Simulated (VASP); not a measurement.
Ti: single point with PBEsol

Crystal: Ti.

```
Ti
1.0
     0.00000    1.81991    1.81991
     1.81991    0.00000    1.81991
     1.81991    1.81991    0.00000
Ti
1
Direct
  0.00000 0.00000 0.00000
```

This isn't the form of Ti at room conditions, which is hcp.

```yaml
Program: VASP 6.6.1
Task: single point
Functional: PBEsol
Potentials_or_basis: VASP PAW PBE potentials, release 64 (Ti_sv)
Cutoff: 500 eV
k_mesh: 18 × 18 × 18
Occupations: fermi-dirac, width 0.1 eV
Spin: no spin polarisation
```

```
Pressure               : 61.8 GPa
Band gap on the k mesh : zero (bands 6 and 7 overlap by 1.75 eV)
```

Levels at points of the mesh, in eV from the Fermi level:
```csv
k point,band 3,band 4,band 5,band 6,band 7,band 8,band 9,band 10
"(0.00, 0.00, 0.00)",-31.28,-31.28,-6.66,0.96,0.96,0.96,3.61,3.61
"(0.50, 0.00, 0.00)",-31.53,-31.53,-3.58,0.72,0.72,2.20,5.40,5.40
"(0.50, 0.50, 0.00)",-31.98,-31.98,-4.22,-3.08,5.31,5.38,5.89,5.89
```

It took 24 s on 1 thread of Intel(R) Xeon(R) Processor (Emerald Rapids), on a shared host, peak memory 0.14 GiB.

Caveat: the cell stands under pressure; the PAW data sets were made with another functional, which shifts forces and pressure a little.
